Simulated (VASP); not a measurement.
Crystal: AgCl.

```
Ag Cl
1.0
     4.00486    0.00000    0.00000
    -2.00243    3.46831    0.00000
     0.00000    0.00000    6.20104
Ag Cl
2 2
Direct
  0.00000 0.00000 0.00000
  0.00000 0.00000 0.50000
  0.33333 0.66667 0.25000
  0.66667 0.33333 0.75000
```

Base run:

* Program: VASP 6.6.1
* Functional: PBE
* Potentials or basis: VASP PAW PBE potentials, release 64 (Ag, Cl)
* Cutoff: 500 eV
* k mesh: 6 × 6 × 4
* Occupations: gaussian, width 0.01 eV
* Spin: no spin polarisation

Its results: band gap on the k mesh 0.91 eV; pressure 1.5 GPa.

Task: The run is repeated on the same cell with these changes: functional from PBE to r2SCAN; cutoff from 500 eV to 550 eV. What comes out?

Result: Band gap on the k mesh 1.43 eV; pressure -0.1 GPa.

Caveats: the PAW data sets were made with another functional, which shifts forces and pressure a little (at least some runs).

Wall-clock times with 4 atoms in the input: PBE single point, 37 s; r2SCAN single point, 3.3 min. They ran on one MPI rank of AMD EPYC 7R13 (Zen 3). Launch command: `mpirun -np 1 vasp_std > vasp.out`. This isn't a like-for-like benchmark. The hosts were shared with other jobs.
